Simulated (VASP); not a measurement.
Set up this calculation in VASP 6.6.1, as the native input.

```yaml
Task: single point
Functional: LDA
Potentials_or_basis: VASP PAW LDA potentials, release 64 (Sr_sv, Ti_sv, O)
Cutoff: 600 eV
k_mesh: 9 × 9 × 9
Occupations: gaussian, width 0.02 eV
Spin: no spin polarisation
Dipole_correction: no
Further_INCAR_settings: ALGO = Normal; EDIFF = 1e-06; NBANDS = 28
```

The structure of SrTiO3 lies in POSCAR:

```
SrTiO3
1.0
    3.9621891213      0.0000000000      0.0000000000
    0.0000000000      3.9621891213      0.0000000000
    0.0000000000      0.0000000000      3.7281143390
Sr Ti O
1 1 3
Direct
    0.0000000000      0.0000000000      0.0000000000
    0.5000000000      0.5000000000      0.5000000000
    0.0000000000      0.5000000000      0.5000000000
    0.5000000000      0.0000000000      0.5000000000
    0.5000000000      0.5000000000      0.0000000000
```

These files were run (other wordings do the same):

INCAR

```
SYSTEM = SrTiO3
ALGO = Normal
EDIFF = 1E-6
ENCUT = 600
GGA_COMPAT = .False.
ISIF = 2
ISMEAR = 0
LASPH = .True.
LCHARG = .False.
LREAL = .False.
LWAVE = .False.
NBANDS = 28
NELM = 120
PREC = Accurate
SIGMA = 0.02
```

KPOINTS

```
k-points
0
Gamma
  9 9 9
  0 0 0
```

Potentials or basis: VASP PAW LDA potentials, release 64 (Sr_sv, Ti_sv, O).

Launch:

```console
$ cat potpaw_LDA.64/Sr_sv/POTCAR potpaw_LDA.64/Ti_sv/POTCAR potpaw_LDA.64/O/POTCAR > POTCAR
$ mpirun -np 1 vasp_std > vasp.out
```

It gave:

```
Pressure               : -2.3 GPa
Band gap on the k mesh : 1.75 eV (least direct gap 2.00 eV)
```

Caveat: the stress differs along the axes, from -8 to 9 GPa.

Run time: 110 s on 1 thread of Intel Xeon 8481C, with other jobs on the host, peak memory 0.27 GiB.
